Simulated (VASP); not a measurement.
A run of VASP 6.6.1 is set up as follows.

File INCAR:

```
  PREC = Accurate
  ENCUT = 600
  EDIFF = 1E-6
  ISMEAR = 0
  SIGMA = 0.1
  LREAL = F
  LASPH = T
  NELM = 150
  ALGO = Normal
  ISIF = 3
  LWAVE = F
  LCHARG = F
  ISPIN = 2
  MAGMOM = 0.01 4.1 0.56 0.56 0.56
  LORBIT = 11
  LMAXMIX = 4
  GGA = PE
  IBRION = 2
  NSW = 90
  EDIFFG = -0.04
```

Contents of KPOINTS:

```
Automatic mesh
0
Gamma
  6 6 4
```

The input POSCAR:

```
NaWF3
1.0
    4.0998500400      0.0000000000      0.0000000000
   -2.0499250200      3.5505742900      0.0000000000
    0.0000000000      0.0000000000      5.3786779300
Na W F
1 1 3
Direct
    0.0000000000      0.0000000000      0.5000000000
    0.0000000000      0.0000000000      0.0000000000
    0.5000000000      0.0000000000      0.5000000000
    0.0000000000      0.5000000000      0.5000000000
    0.5000000000      0.5000000000      0.5000000000
```

Potentials or basis: VASP PAW PBE potentials, release 64 (Na_pv, W_sv, F).

Command:

```console
$ cat potpaw_PBE.64/Na_pv/POTCAR potpaw_PBE.64/W_sv/POTCAR potpaw_PBE.64/F/POTCAR > POTCAR
$ mpirun -np 1 vasp_std > vasp.out
```

Predict the relaxed volume.

22.11 Å³/atom.

Estimate the space group after relaxing (to 0.1 Å).

P6/mmm (No. 191).

Predict the relaxed cell.

a = 4.633 Å, b = 4.633 Å, c = 5.945 Å, α = 90.00°, β = 90.00°, γ = 120.00°.

Estimate the net moment.

6.76 μB per cell.

Final structure:
```xyz
5
Lattice="4.6334 0.0000 0.0000 -2.3167 4.0126 0.0000 0.0000 0.0000 5.9451" Properties=species:S:1:pos:R:3 pbc="T T T"
Na   -2.3167    4.0126    2.9725
W     0.0000    0.0000    0.0000
F     2.3167    0.0000    2.9725
F    -1.1583    2.0063    2.9725
F     1.1583    2.0063    2.9725
```

Caveat: the volume moved by over 15 % at a fixed basis, so the end points are rough.

Run time: the PBE cell relaxation behind this (5 atoms in its input) took 9.8 min of wall time on one MPI rank of AMD EPYC 9R45 (Zen 5). The host was shared with other jobs.
